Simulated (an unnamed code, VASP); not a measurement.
# Two plane-wave programs on MgZn4O

```
Mg Zn O
1.0
     4.14085    0.00000    0.00000
     0.00000    4.14085    0.00000
     0.00000    0.00000    5.17902
Mg Zn O
1 4 1
Direct
  0.00000 0.00000 0.62021
  0.73231 0.73231 0.03903
  0.26769 0.26769 0.03903
  0.26769 0.73231 0.03903
  0.73231 0.26769 0.03903
  0.50000 0.50000 0.33089
```

Alike in both runs: task relaxation of cell and atoms; functional PBE; k mesh 4 × 4 × 3; occupations gaussian, width 0.2 eV; no spin polarisation.

|  | VASP | unnamed code |
| --- | --- | --- |
| version | VASP 6.6.1 | unnamed code |
| potentials or method | VASP PAW PBE potentials, release 64 (Mg, Zn, O), cutoff 600 eV | scalar-relativistic, plane waves, PAW |
| valence electrons in the cell | 56 | 64 |

|  | VASP | unnamed code | unnamed code less VASP |
| --- | --- | --- | --- |
| gap on the k mesh at the Fermi level, each at its own relaxed structure (eV) | none | none | - |
| relaxed volume (Å³/atom) | 20.45 | 20.92 | +0.463 |
| relaxed cell length with the largest relative difference (Å) | 5.434 | 5.479 | +0.0447 |

A gap of «none» marks a metal or a gap that the smearing closes. VASP's potentials hold 56 valence electrons a cell and the unnamed code's 64, so a difference there can come from the potentials and not from the codes.

The k mesh is coarse, so the values compare programs but aren't converged. Noted on VASP's run: the volume moved by over 15 %.

How long it took:

- unnamed code: 175 s of wall time on 1 thread of an Intel Xeon at 2.5 GHz (Skylake/Cascade Lake), started by `dft run input.yaml --threads 1 --pin off --max-ram 2560MiB --backend cpu --events-out ev --progress --plain --runs-dir out`.

Each time is that of a single run on a host shared with other jobs, which can slow it. The unnamed code's time covers its whole relaxation, of 14 steps. The unnamed code was a development build.
